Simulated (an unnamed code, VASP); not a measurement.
**Sn2TeS3: VASP beside the unnamed code**

```
Sn Te S
1.0
     2.76266    1.59503    5.41667
    -2.76266    1.59503    5.41667
     0.00000   -3.19005    5.41667
Sn Te S
2 1 3
Direct
  0.09028 0.09028 0.09028
  0.90972 0.90972 0.90972
  0.50000 0.50000 0.50000
  0.00000 0.50000 0.50000
  0.50000 0.00000 0.50000
  0.50000 0.50000 0.00000
```

Change from the starting cell: species swapped into the Zr2AlFe3 type (R-3m, No. 166).

Alike in both runs: functional PBE; k mesh 3 × 3 × 3; occupations gaussian, width 0.1 eV; no spin polarisation.

The unnamed code relaxed the structure, and its values are those at the end. VASP's run is a single point on that final structure, the one shown.

|  | VASP | unnamed code |
| --- | --- | --- |
| version | VASP 6.6.1 | unnamed code |
| potentials or method | VASP PAW PBE potentials, release 64 (Sn_d, Te, S) | scalar-relativistic, plane waves, PAW |
| plane-wave cutoff (eV) | 520 | 420 |
| valence electrons in the cell | 52 | 62 |

|  | VASP | unnamed code | unnamed code less VASP |
| --- | --- | --- | --- |
| gap on the k mesh at the Fermi level (eV) | none | none | - |
| pressure (GPa) | 0.0 | 0.0 | +0.08 |

A gap of «none» marks a metal or a gap that the smearing closes. VASP's potentials hold 52 valence electrons a cell and the unnamed code's 62, so a difference there can come from the potentials and not from the codes.

The k mesh is coarse, so the values compare programs but aren't converged. Neither program's run includes spin-orbit coupling.

Cost of the runs:

|  | VASP | unnamed code |
| --- | --- | --- |
| wall time | not given | 138 s |
| run on | 1 core | 1 thread |
| processor | AMD EPYC 9R45 (Zen 5) | Intel Xeon at 2.5 GHz (Skylake/Cascade Lake) |
| launch command | `mpirun -np 1 vasp_std > vasp.out` | `dft run input.yaml --threads 1 --pin off --max-ram 2560MiB --backend cpu --events-out ev --progress --plain --runs-dir out` |

Each time is that of a single run on a host shared with other jobs, which can slow it. The unnamed code's time covers its whole relaxation, of 13 steps. The unnamed code was a development build.
